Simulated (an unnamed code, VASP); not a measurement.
Hf in VASP and in the unnamed code

Contents of INCAR:

```
SYSTEM = Hf
PREC = Accurate
ENCUT = 520
EDIFF = 1E-7
ISMEAR = -1
SIGMA = 0.01
LREAL = .False.
LASPH = .True.
NELM = 150
ALGO = Normal
ISIF = 2
LWAVE = .False.
LCHARG = .False.
ISPIN = 2
MAGMOM = 2
LORBIT = 11
LMAXMIX = 4
GGA = CA
ISYM = 0
NBANDS = 15
```

File KPOINTS:

```
regular mesh
0
Gamma
  1 1 1
  0 0 0
```

POSCAR

```
Hf
1.0
   14.0000000000      0.0000000000      0.0000000000
    0.0000000000     14.4000000000      0.0000000000
    0.0000000000      0.0000000000     14.8000000000
Hf
1
Direct
    0.5000000000      0.5000000000      0.5000000000
```

Input for the unnamed code:

```yaml
crystal:
  lattice:
    - [14.0, 0.0, 0.0]
    - [0.0, 14.4, 0.0]
    - [0.0, 0.0, 14.8]
  atoms:
    - { symbol: Hf, position: [0.5, 0.5, 0.5], spin: 2.0 }
  symmetry: { detect: false, time_reversal: true }
hamiltonian:
  xc: lda
  pseudopotentials:
    kind: paw
    paw:
      Hf: "pseudopotentials/Hf.paw"
basis:
  ecutwfc: 420
  fft_grid_basis: typed
kpoints:
  mp_grid: { grid: [1, 1, 1], shift: [0, 0, 0] }
magnetization:
  spin_polarized: true
scf:
  occupations: { method: fermi_dirac, width: 0.01 }
```

Alike in both runs: task single point; functional LDA; k mesh 1 × 1 × 1; occupations fermi-dirac, width 0.01 eV; collinear spin.

|  | VASP | unnamed code |
| --- | --- | --- |
| version | VASP 6.6.1 | unnamed code |
| potentials or method | VASP PAW LDA potentials, release 64 (Hf_pv), cutoff 520 eV | plane waves (420 eV) with PAW, scalar-relativistic |
| valence electrons in the cell | 10 | 26 |

|  | VASP | unnamed code | unnamed code less VASP |
| --- | --- | --- | --- |
| net moment per atom (μB) | 2.00 | 2.00 | 0.000 |
| size of the moment on the site where the two differ most (μB) | 1.36 | 2.00 | +0.643 |

LDA's correlation is that of Perdew and Zunger in VASP and of Perdew and Wang (1992) in the unnamed code. Site moments also hang on the region over which each program counts them. VASP's potentials hold 10 valence electrons a cell and the unnamed code's 26, so a difference there can come from the potentials and not from the codes. The unnamed code's warnings: stability check not made.

Neither program's run includes spin-orbit coupling.

Time and hardware:

- unnamed code: 21 s of wall time on 4 threads of an Arm Neoverse V2, started by `dft run input.yaml --threads 4 --pin off --max-ram 8192MiB --backend cpu --events-out ev --progress --plain --runs-dir out`.

Each run was timed once on a host shared with other jobs, which can slow it. A run may also have computed things that aren't shown. The unnamed code was a development build. These times show the scale of the cost.
